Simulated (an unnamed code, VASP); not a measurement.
# Two plane-wave programs on Mg4S

File INCAR:

```
SYSTEM = Mg4S
PREC = Accurate ; ENCUT = 600
EDIFF = 1E-6 ; ISMEAR = 0
SIGMA = 0.1 ; LREAL = .FALSE.
LASPH = .TRUE. ; NELM = 120
ALGO = Normal ; ISIF = 2
LWAVE = .FALSE. ; LCHARG = .FALSE.
GGA = PE ; NBANDS = 15
GGA_COMPAT = .FALSE.
```

The input KPOINTS:

```
regular mesh
0
G
  6 6 2
  0 0 0
```

File POSCAR:

```
Mg4S
1.0
    3.0029219331     -1.7800811046      0.0000000000
    3.0029219331      1.7800811046      0.0000000000
   -1.9657387656      0.0000000000     10.5854643417
Mg S
4 1
Direct
    0.6162203351      0.6162203351      0.8530094333
    0.2057458950      0.2057458950      0.6166242933
    0.7942541050      0.7942541050      0.3833757067
    0.3837796649      0.3837796649      0.1469905667
    0.0000000000      0.0000000000      0.0000000000
```

Input for the unnamed code:

```yaml
crystal:
  lattice:
    - [3.0029219331, -1.7800811046, 0.0]
    - [3.0029219331, 1.7800811046, 0.0]
    - [-1.9657387656, 0.0, 10.5854643417]
  atoms:
    - { symbol: Mg, position: [0.6162203351, 0.6162203351, 0.8530094333] }
    - { symbol: Mg, position: [0.205745895, 0.205745895, 0.6166242933] }
    - { symbol: Mg, position: [0.794254105, 0.794254105, 0.3833757067] }
    - { symbol: Mg, position: [0.3837796649, 0.3837796649, 0.1469905667] }
    - { symbol: S, position: [0.0, 0.0, 0.0] }
basis:
  ecutwfc: 420
kpoints:
  mp_grid: { grid: [6, 6, 2] }
hamiltonian:
  xc: pbe
scf:
  occupations: { method: gaussian, width: 0.1 }
  lower_state_search: "off"
output:
  forces: true
  stress: true
  eigenvalues: true
```

Change from the starting cell: species swapped into the In4Pb type (C2/m, No. 12).

Alike in both runs: task single point; functional PBE; k mesh 6 × 6 × 2; occupations gaussian, width 0.1 eV; no spin polarisation.

```csv
,VASP,unnamed code
version,VASP 6.6.1,unnamed code
potentials or method,"VASP PAW PBE potentials, release 64 (Mg, S), cutoff 600 eV","scalar-relativistic, plane waves, PAW"
valence electrons in the cell,14,46
```

VASP gave:

| Quantity | Value |
| --- | --- |
| gap on the k mesh at the Fermi level (eV) | none |
| pressure (GPa) | -0.1 |
| traceless stress, the component that is largest in VASP (GPa) | 0.32 |
| rms of the force components (eV/Å) | 0.010 |

Q: What did the unnamed code give for the same quantities?

A: gap on the k mesh at the Fermi level (eV): none; pressure (GPa): 0.1; traceless stress, the component that is largest in VASP (GPa): 0.31; rms of the force components (eV/Å): 0.012.

Atom by atom the forces differ by 0.003 eV/Å (rms over components). A gap of «none» marks a metal or a gap that the smearing closes. VASP's potentials hold 14 valence electrons a cell and the unnamed code's 46, so a difference there can come from the potentials and not from the codes.

How long it took:

|  | unnamed code | VASP |
| --- | --- | --- |
| wall time | 8.7 s | not given |
| run on | 1 thread | 1 core |
| processor | AMD EPYC (Zen 3) | AMD EPYC 9R45 (Zen 5) |
| launch command | `dft run input.yaml --threads 1 --pin off --max-ram 2560MiB --backend cpu --events-out ev --progress --plain --runs-dir out` | `mpirun -np 1 vasp_std > vasp.out` |

Each run was timed once on a host shared with other jobs, which can slow it. A run may also have computed things that aren't shown. The unnamed code was a development build.
